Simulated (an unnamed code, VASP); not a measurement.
**One calculation of MoS2, two programs**

File INCAR:

```
PREC = Accurate
ENCUT = 520
EDIFF = 1E-8
ISMEAR = -1
SIGMA = 0.03
LREAL = F
LASPH = T
NELM = 60
ALGO = Normal
ISIF = 2
LWAVE = F
LCHARG = F
GGA = PE
LEFG = T
NBANDS = 20
```

Contents of KPOINTS:

```
Automatic mesh
0
Gamma
  11 11 6
```

Contents of POSCAR:

```
MoS2
1.0
    3.1920441918      0.0000000000      0.0000000000
   -1.5960220959      2.7643913601      0.0000000000
    0.0000000000      0.0000000000      6.8836512172
Mo S
1 2
Direct
    0.0000000000      0.0000000000      0.0000000000
    0.3333333333      0.6666666667      0.2302442752
    0.6666666667      0.3333333333      0.7697557248
```

Input for the unnamed code:

```yaml
crystal:
  lattice:
    - [3.1920441918, 0.0, 0.0]
    - [-1.5960220959, 2.7643913601, 0.0]
    - [0.0, 0.0, 6.8836512172]
  atoms:
    - { symbol: Mo, position: [0.0, 0.0, 0.0] }
    - { symbol: S, position: [0.3333333333, 0.6666666667, 0.2302442752] }
    - { symbol: S, position: [0.6666666667, 0.3333333333, 0.7697557248] }
kpoints:
  mp_grid: { grid: [11, 11, 6] }
  band_path:
    path:
      - [0.0, 0.0, 0.0]
      - [0.5, 0.0, 0.0]
      - [0.3333333333, 0.3333333333, 0.0]
      - [0.0, 0.0, 0.0]
      - [0.0, 0.0, 0.5]
      - [0.5, 0.0, 0.5]
      - [0.3333333333, 0.3333333333, 0.5]
      - [0.0, 0.0, 0.5]
      - [0.5, 0.0, 0.5]
    npoints: 8
scf:
  occupations: { method: fermi_dirac, width: 0.03 }
hamiltonian:
  xc: pbe
  pseudopotentials: { kind: all_electron, datasets: crystal }
output:
  forces: true
  stress: true
  eigenvalues: true
  efg: { contact_densities: true }
```

Alike in both runs: task electric field gradients; functional PBE; k mesh 11 × 11 × 6; occupations fermi-dirac, width 0.03 eV; no spin polarisation.

|  | VASP | unnamed code |
| --- | --- | --- |
| version | VASP 6.6.1 | unnamed code |
| potentials or method | VASP PAW PBE potentials, release 64 (Mo_sv, S), cutoff 520 eV | all-electron PAW with datasets made for the crystal, scalar-relativistic |

VASP gave:

```
pressure (GPa)                                       : -0.1
rms of the force components (eV/Å)                   : 0.003
size of Vzz on the site where it differs most (V/Å²) : 94.1
```

Task: Which values does the unnamed code return?

Result: Pressure (GPa): 0.0; rms of the force components (eV/Å): 0.000; size of Vzz on the site where it differs most (V/Å²): 99.9.

Atom by atom the forces differ by 0.004 eV/Å (rms over components). The unnamed code ran all-electron here, and VASP with PAW potentials.

Time and hardware:

|  | unnamed code | VASP |
| --- | --- | --- |
| wall time | 48 s | not given |
| run on | 1 thread | 1 core |
| processor | Intel Xeon Platinum 8259CL (Skylake/Cascade Lake) | AMD EPYC 7R13 |
| launch command | `dft run input.yaml --threads 1 --pin off --max-ram 3072MiB --backend cpu --events-out ev --progress --plain --runs-dir out` | `mpirun -np 1 vasp_std > vasp.out` |

Each run was timed once on a host shared with other jobs, which can slow it. A run may also have computed things that aren't shown. The unnamed code was a development build. These times show the scale of the cost.
